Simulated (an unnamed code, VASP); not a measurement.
# One calculation of ScAgC4N4, two programs

```
CELL_PARAMETERS angstrom
4.17587 -3.83603 0.00000
4.17587 3.83603 0.00000
0.00000 0.00000 7.92350
ATOMIC_POSITIONS crystal
Sc 0.00000 0.00000 0.00000
Ag 0.50000 0.50000 0.50000
C 0.80414 0.80414 0.80514
C 0.19586 0.19586 0.19486
C 0.80414 0.80414 0.19486
C 0.19586 0.19586 0.80514
N 0.69572 0.69572 0.71190
N 0.30428 0.30428 0.28810
N 0.69572 0.69572 0.28810
N 0.30428 0.30428 0.71190
```

Alike in both runs: functional PBE; k mesh 4 × 4 × 2; occupations gaussian, width 0.1 eV; no spin polarisation.

The unnamed code relaxed the structure, and its values are those at the end. VASP's run is a single point on that final structure, the one shown.

|  | VASP | unnamed code |
| --- | --- | --- |
| version | VASP 6.6.1 | unnamed code |
| potentials or method | VASP PAW PBE potentials, release 64 (Sc_sv, Ag, C, N) | scalar-relativistic, plane waves, PAW |
| plane-wave cutoff (eV) | 520 | 420 |
| valence electrons in the cell | 58 | 66 |

```csv
,VASP,unnamed code,unnamed code less VASP
gap on the k mesh at the Fermi level (eV),0.40,0.43,+0.029
least direct gap on the mesh (eV),0.40,0.43,+0.029
pressure (GPa),0.3,0.0,-0.34
rms of the force components (eV/Å),0.223,0.017,-0.2061
```

One of these differences is far larger than is usual between the two programs; its cause wasn't traced. With one functional, cell and mesh, what is left measures potentials, basis and numerics. VASP's potentials hold 58 valence electrons a cell and the unnamed code's 66, so a difference there can come from the potentials and not from the codes.

Noted on VASP's run: the standard files for N, O and F lose accuracy on very short bonds.

Run times:

|  | unnamed code | VASP |
| --- | --- | --- |
| wall time | 66 s | not given |
| run on | 1 thread | 1 core |
| processor | AMD EPYC 7B13 (Zen 3) | Intel Xeon 6975P-C (Granite Rapids) |
| launch command | `dft run input.yaml --threads 1 --pin off --max-ram 2560MiB --backend cpu --events-out ev --progress --plain --runs-dir out` | `mpirun -np 1 vasp_std > vasp.out` |

Each run was timed once on a shared host, so it is rough. The unnamed code's time covers its whole relaxation, of 9 steps. The unnamed code was a development build.
